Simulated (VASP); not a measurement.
Set up this calculation in VASP 6.6.1, as the native input.

```yaml
Task: single point
Functional: PBE
Dispersion: D3(BJ)
Potentials_or_basis: VASP PAW PBE potentials, release 64 (Ge_d)
Cutoff: 520 eV
k_mesh: 12 × 12 × 1
Occupations: gaussian, width 0.1 eV
Spin: no spin polarisation
Dipole_correction: yes
Further_INCAR_settings: ALGO = Normal; EDIFF = 1e-06; NBANDS = 21
```

The structure of Ge lies in POSCAR:

```
Ge
1.0
    4.2240000000      0.0000000000      0.0000000000
   -2.1120000000      3.6580913056      0.0000000000
    0.0000000000      0.0000000000     28.0000000000
Ge
2
Direct
    0.3333333333      0.6666666667      0.5104821429
    0.6666666667      0.3333333333      0.4895178571
```

The input as run:

INCAR

```
PREC     = Accurate       # precision mode
ENCUT    = 520            # plane-wave cutoff, eV
EDIFF    = 1E-6           # SCF threshold, eV
ISMEAR   = 0              # smearing method
SIGMA    = 0.1            # smearing width, eV
LREAL    = False          # projectors in reciprocal space
LASPH    = True           # aspherical terms in the spheres
NELM     = 100            # most SCF steps
ALGO     = Normal         # electronic algorithm
ISIF     = 2              # what is computed and relaxed
LWAVE    = False          # write WAVECAR
LCHARG   = False          # write CHGCAR
LDIPOL   = True         
IDIPOL   = 3            
DIPOL    = 0.5 0.5 0.500
GGA      = PE             # functional
IVDW     = 12             # dispersion correction
NBANDS   = 21             # bands
```

KPOINTS

```
Automatic mesh
0
Gamma
  12 12 1
```

Potentials or basis: VASP PAW PBE potentials, release 64 (Ge_d).

The run is started by

```bash
$ cat potpaw_PBE.64/Ge_d/POTCAR > POTCAR
$ mpirun -np 1 vasp_std > vasp.out
```

It gave:

```yaml
Largest_force: 0.137 eV/Å
Band_gap_on_the_k_mesh: zero (bands 14 and 15 overlap by 0.60 eV)
Dispersion_energy_per_atom: -0.139 eV
```

It took 3.4 min on 1 thread of Intel(R) Xeon(R) Platinum 8259CL CPU @ 2.50GHz (Skylake/Cascade Lake), with other jobs on the host, peak memory 0.57 GiB.
